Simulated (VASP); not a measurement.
Input of a VASP 6.6.1 run:

The input INCAR:

```
PREC = Accurate
ENCUT = 600
EDIFF = 1E-6
ISMEAR = 0
SIGMA = 0.15
LREAL = False
LASPH = True
NELM = 120
ALGO = Normal
ISIF = 2
LWAVE = False
LCHARG = False
GGA = PE
NBANDS = 36
GGA_COMPAT = False
```

Contents of KPOINTS:

```
Automatic mesh
0
Gamma
  3 3 2
```

POSCAR

```
In3PN2
1.0
    3.5242249547      0.0000000000      0.0000000000
   -1.7621124774      3.0520683394      0.0000000000
    0.0000000000      0.0000000000      8.8375369287
In P N
3 1 2
Direct
    0.3333333333      0.6666666667      0.7953127734
    0.6666666667      0.3333333333      0.2046872266
    0.0000000000      0.0000000000      0.5000000000
    0.0000000000      0.0000000000      0.0000000000
    0.3333333333      0.6666666667      0.3478015980
    0.6666666667      0.3333333333      0.6521984020
```

Potentials or basis: VASP PAW PBE potentials, release 64 (In_d, P, N).

Command:

```sh
$ cat potpaw_PBE.64/In_d/POTCAR potpaw_PBE.64/P/POTCAR potpaw_PBE.64/N/POTCAR > POTCAR
$ mpirun -np 1 vasp_std > vasp.out
```

Estimate the largest force.

0.005 eV/Å.

Estimate the band gap on the k mesh.

zero (bands 27 and 28 overlap by 0.84 eV).

Estimate the pressure.

0.2 GPa.

Forces in eV/Å, atoms in the order of the input:
```
In   0.000  0.000  0.005
In   0.000  0.000 -0.005
In   0.000  0.000  0.000
P    0.000  0.000  0.000
N    0.000  0.000  0.005
N    0.000  0.000 -0.005
```

Caveat: the k points lie up to 0.69 Å⁻¹ apart, too coarse for converged energies and pressures of a metal; spin-orbit coupling is left out, which moves the levels of the heavy elements.

Timing: the PBE single point behind this (6 atoms in its input) took 19 s of wall time on one MPI rank of Intel Xeon 8481C. The host was shared, so the time is rough.
